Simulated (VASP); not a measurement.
# YN (Fm-3m) in VASP: a series of runs, part 2 of 2

VASP 6.6.1. Earlier steps stand in the parts before.

## (3) Single point, LDA

This run uses another cell than the first one, of 13.92 Å³/atom.

Contents of INCAR:

```
SYSTEM = YN
PREC = Accurate
ENCUT = 600
EDIFF = 1E-6
ISMEAR = -1
SIGMA = 0.05
LREAL = .False.
LASPH = .True.
NELM = 120
ALGO = Normal
ISIF = 2
LWAVE = .False.
LCHARG = .False.
GGA = CA
NBANDS = 15
GGA_COMPAT = .False.
```

Contents of KPOINTS:

```
Automatic mesh
0
Gamma
  9 9 9
  0 0 0
```

Contents of POSCAR:

```
YN
1.0
    0.0000000000      2.4055432573      2.4055432573
    2.4055432573      0.0000000000      2.4055432573
    2.4055432573      2.4055432573      0.0000000000
Y N
1 1
Direct
    0.0000000000      0.0000000000      0.0000000000
    0.5000000000      0.5000000000      0.5000000000
```

Potentials or basis: VASP PAW LDA potentials, release 64 (Y_sv, N).

Started as:

```sh
$ cat potpaw_LDA.64/Y_sv/POTCAR potpaw_LDA.64/N/POTCAR > POTCAR
$ mpirun -np 1 vasp_std > vasp.out
```

OUTCAR:

```text
SYSTEM = YN
   PREC = Accurate
   ENCUT = 600
   EDIFF = 1E-6
   ISMEAR = -1
   LREAL = .False.
   LASPH = .True.
   NELM = 120
   ISIF = 2
   GGA = CA

 ion  position               nearest neighbor table
   1  0.000  0.000  0.000-   2 2.41   2 2.41   2 2.41   2 2.41   2 2.41   2 2.41
   2  0.500  0.500  0.500-   1 2.41   1 2.41   1 2.41   1 2.41   1 2.41   1 2.41

  LATTYP: Found a face centered cubic cell.
 ALAT       =     4.8110865146

  Lattice vectors:

 A1 = (   0.0000000000,   2.4055432573,   2.4055432573)
 A2 = (   2.4055432573,   0.0000000000,   2.4055432573)
 A3 = (   2.4055432573,   2.4055432573,   0.0000000000)

Analysis of symmetry for initial positions (statically):
=====================================================================
 Subroutine PRICEL returns:
 Original cell was already a primitive cell.

 Routine SETGRP: Setting up the symmetry group for a
 face centered cubic supercell.

 Subroutine GETGRP returns: Found 48 space group operations
 (whereof 48 operations were pure point group operations)
 out of a pool of 48 trial point group operations.

The static configuration has the point symmetry O_h .

Analysis of symmetry for dynamics (positions and initial velocities):
=====================================================================
 Subroutine PRICEL returns:
 Original cell was already a primitive cell.

 Routine SETGRP: Setting up the symmetry group for a
 face centered cubic supercell.

 Subroutine GETGRP returns: Found 48 space group operations
 (whereof 48 operations were pure point group operations)
 out of a pool of 48 trial point group operations.

The dynamic configuration has the point symmetry O_h .

 Subroutine INISYM returns: Found 48 space group operations
 (whereof 48 operations are pure point group operations),
 and found     1 'primitive' translations

----------------------------------------------------------------------------------------
[... 116 lines left out ...]
  Thomas-Fermi vector in A             =   2.487710
   LORBIT       =      0    0 simple, 1 ext, 2 COOP (PROOUT), +10 PAW based schemes
   GGA     = CA    functional components
   LHFCALC =     F    Hartree Fock is set to
   AEXX    =    0.0000 exact exchange contribution
   IVDW    =     0    specifies the selected vdW correction
   LEPSILON=     F    determine dielectric tensor
   LRPA    =     F    only Hartree local field effects (RPA)
 non-spin polarized calculation
  energy-cutoff  :      600.00
  volume of cell :       27.84
 maximum number of plane-waves:       944
   NGX = 13   NGY = 13   NGZ = 13

 number of electron      16.0000000 magnetization

 Free energy of the ion-electron system (eV)
  ---------------------------------------------------
  ext. energy  EPLUGINS =         0.00000000
  ---------------------------------------------------
  free energy    TOTEN  =       -19.88623427 eV

  energy without entropy =      -19.88540244  energy(sigma->0) =      -19.88581835

 E-fermi :   4.2381     XC(G=0): -11.8198

 val. band max:        4.2307702445   @ k =   0.0000   0.0000   0.0000
 cond. band min:       4.2934902533   @ k =   0.4444   0.4444   0.0000
 fundamental gap:      0.0627200088
 Fermi energy:         4.2381271388

 k-point     1 :       0.0000    0.0000    0.0000
  band No.  band energies     occupation
      1     -36.1074      2.00000
      2     -15.8288      2.00000
      3     -15.8288      2.00000
      4     -15.8288      2.00000
      5      -8.5883      2.00000
      6       4.2308      1.07344
      7       4.2308      1.07344
      8       4.2308      1.07344
      9       7.3539      0.00000
     10       7.3539      0.00000
     11       7.3539      0.00000
     12       8.8293      0.00000
     13       9.5004      0.00000
     14       9.5004      0.00000
[... 401 lines left out ...]
      2     -16.8409      2.00000
      3     -16.2121      2.00000
      4     -16.2121      2.00000
      5      -8.1055      2.00000
      6       2.6713      2.00000
      7       3.8691      1.99876
      8       3.8691      1.99876
      9       4.2935      0.49676
     10      11.3076      0.00000
     11      11.8640      0.00000
     12      12.4322      0.00000
     13      12.4322      0.00000
     14      14.7953      0.00000
     15      16.5768      0.00000

 [... further k-points ...]
[... 5 lines left out ...]
  --------------------------------------------------------------------------------------
  -------------------------------------------------------------------------------------
  Total        0.2040516      0.2040516      0.2040516     -0.0000000      0.0000000     -0.0000000
  in kB       11.7430558     11.7430558     11.7430558     -0.0000000      0.0000000     -0.0000000
  external PRESSURE =      11.7430558 kB  Pullay stress =       0.0000000 kB

 VOLUME and BASIS-vectors are now :
 -----------------------------------------------------------------------------
  energy-cutoff  :      600.00
  volume of cell :       27.84
      direct lattice vectors                 reciprocal lattice vectors
     0.000000000  2.405543257  2.405543257    -0.207853257  0.207853257  0.207853257
     2.405543257  0.000000000  2.405543257     0.207853257 -0.207853257  0.207853257
     2.405543257  2.405543257  0.000000000     0.207853257  0.207853257 -0.207853257

 POSITION                                       TOTAL-FORCE (eV/Angst)
 -----------------------------------------------------------------------------------
      0.00000      0.00000      0.00000         0.000000      0.000000     -0.000000
      2.40554      2.40554      2.40554         0.000000      0.000000      0.000000
 -----------------------------------------------------------------------------------
    total drift:                                0.000000      0.000000      0.000000

  FREE ENERGIE OF THE ION-ELECTRON SYSTEM (eV)
  ---------------------------------------------------
  free  energy   TOTEN  =       -19.8862342688 eV

  energy  without entropy=      -19.8854024394  energy(sigma->0) =      -19.88581835
```

stdout:

```text
POSCAR found type information on POSCAR Y N
 POSCAR found :  2 types and       2 ions
 scaLAPACK will be used
 LDA part: xc-table for (Slater(with rela. corr.)+CA(PZ))
 , standard interpolation
 POSCAR, INCAR and KPOINTS ok, starting setup
 FFT: planning ... GRIDC
 FFT: planning ... GRID_SOFT
 FFT: planning ... GRID
 WAVECAR not read
 entering main loop
```

Wall time 29 s (1 thread of Intel Xeon 8259CL, shared host); peak memory 0.17 GiB.

Results:

* Free energy: -19.8862 eV
* Pressure: 1.2 GPa
* Band gap on the k mesh: 0.06 eV (least direct gap 0.42 eV)

Levels at points of the mesh, in eV from the valence-band top:
| k point | band 6 | band 7 | band 8 | band 9 | band 10 | band 11 |
| --- | --- | --- | --- | --- | --- | --- |
| (0.00, 0.00, 0.00) | 0.00 | 0.00 | 0.00 | 3.12 | 3.12 | 3.12 |

Caveat: an odd mesh through Γ misses points on the zone boundary, where band edges can lie.

## (4) Single point, PBEsol

This run uses another cell than the first one, of 13.63 Å³/atom.

Contents of INCAR:

```
SYSTEM = YN
ALGO = Normal ; EDIFF = 1E-6
ENCUT = 600 ; GGA = PS
GGA_COMPAT = .FALSE. ; ISIF = 2
ISMEAR = -1 ; LASPH = .TRUE.
LCHARG = .TRUE. ; LELF = .TRUE.
LREAL = .FALSE. ; LVHAR = .TRUE.
LWAVE = .FALSE. ; NBANDS = 15
NELM = 120 ; PREC = Accurate
SIGMA = 0.05
```

Contents of KPOINTS:

```
k-points
0
G
  9 9 9
  0 0 0
```

Contents of POSCAR:

```
YN
1.0
    0.0000000000      2.3887207261      2.3887207261
    2.3887207261      0.0000000000      2.3887207261
    2.3887207261      2.3887207261      0.0000000000
Y N
1 1
Direct
    0.0000000000      0.0000000000      0.0000000000
    0.5000000000      0.5000000000      0.5000000000
```

Potentials or basis: VASP PAW PBE potentials, release 64 (Y_sv, N).

Started as:

```sh
$ cat potpaw_PBE.64/Y_sv/POTCAR potpaw_PBE.64/N/POTCAR > POTCAR
$ mpirun -np 1 vasp_std > vasp.out
```

It took 35 s on 1 thread of Intel Xeon 8259CL, shared host; peak memory 0.19 GiB.

It converged, with:

```yaml
Free_energy: -19.0943 eV
Pressure: 9.1 GPa
```

Levels at points of the mesh, in eV from the Fermi level:
```csv
k point,band 6,band 7,band 8,band 9,band 10,band 11
"(0.00, 0.00, 0.00)",0.01,0.01,0.01,3.20,3.20,3.20
```

Caveat: the cell stands under pressure; the PAW data sets were made with another functional, which shifts forces and pressure a little.

## (5) Single point, PBEsol

This run uses another cell than the first one, of 13.92 Å³/atom.

Contents of INCAR:

```
PREC     = Accurate       # precision mode
ENCUT    = 600            # plane-wave cutoff, eV
EDIFF    = 1E-6           # SCF threshold, eV
ISMEAR   = -1             # smearing method
SIGMA    = 0.05           # smearing width, eV
LREAL    = F              # projectors in reciprocal space
LASPH    = T              # aspherical terms in the spheres
NELM     = 120            # most SCF steps
ALGO     = Normal         # electronic algorithm
ISIF     = 2              # what is computed and relaxed
LWAVE    = F              # write WAVECAR
LCHARG   = F              # write CHGCAR
GGA      = PS             # functional
NBANDS   = 15             # bands
GGA_COMPAT= F
```

Contents of KPOINTS:

```
regular mesh
0
Gamma
  9 9 9
```

Contents of POSCAR:

```
YN
1.0
    0.0000000000      2.4055432573      2.4055432573
    2.4055432573      0.0000000000      2.4055432573
    2.4055432573      2.4055432573      0.0000000000
Y N
1 1
Direct
    0.0000000000      0.0000000000      0.0000000000
    0.5000000000      0.5000000000      0.5000000000
```

Started as:

```sh
$ cat potpaw_PBE.64/Y_sv/POTCAR potpaw_PBE.64/N/POTCAR > POTCAR
$ mpirun -np 1 vasp_std > vasp.out
```

Wall time 28 s (1 thread of Intel Xeon 8259CL, shared host); peak memory 0.19 GiB.

The run converged. Its results:

| Property | Result |
| --- | --- |
| Free energy | -19.1200 eV |
| Pressure | 4.9 GPa |
| Band gap on the k mesh | 0.08 eV (least direct gap 0.45 eV) |

Levels at points of the mesh, in eV from the valence-band top:
```csv
k point,band 4,band 5,band 6,band 7,band 8,band 9,band 10,band 11,band 12,band 13
"(0.00, 0.00, 0.00)",-20.11,-12.99,0.00,0.00,0.00,3.17,3.17,3.17,4.53,5.30
```

Caveat: the cell stands under pressure; the PAW data sets were made with another functional, which shifts forces and pressure a little; an odd mesh through Γ misses points on the zone boundary, where band edges can lie.

## (6) Summary

| level | potentials or basis | cell | smearing | gap on the mesh (eV) | pressure (GPa) |
| --- | --- | --- | --- | --- | --- |
| PBE | VASP PAW PBE potentials, release 64 (Y_sv, N) | a = 3.449 Å, angles 60.0°, 2 atoms | gaussian 0.1 eV | 0.24 | 2.7 |
| LDA | VASP PAW LDA potentials, release 64 (Y_sv, N) | a = 3.402 Å, angles 60.0°, 2 atoms | fermi-dirac 0.05 eV | 0.06 | 1.2 |
| PBEsol | VASP PAW PBE potentials, release 64 (Y_sv, N) | a = 3.378 Å, angles 60.0°, 2 atoms | fermi-dirac 0.05 eV | - | 9.1 |
| PBEsol | VASP PAW PBE potentials, release 64 (Y_sv, N) | a = 3.402 Å, angles 60.0°, 2 atoms | fermi-dirac 0.05 eV | 0.08 | 4.9 |

Alike in all rows: task single point; no spin polarisation; k mesh 9 × 9 × 9; cutoff (eV) 600.

Caveats: an odd mesh through Γ misses points on the zone boundary, where band edges can lie (at least some runs); the cell stands under pressure (at least some runs); the PAW data sets were made with another functional, which shifts forces and pressure a little (at least some runs).

Total energies depend on the potentials used, so only differences within one code and one set of settings carry meaning.
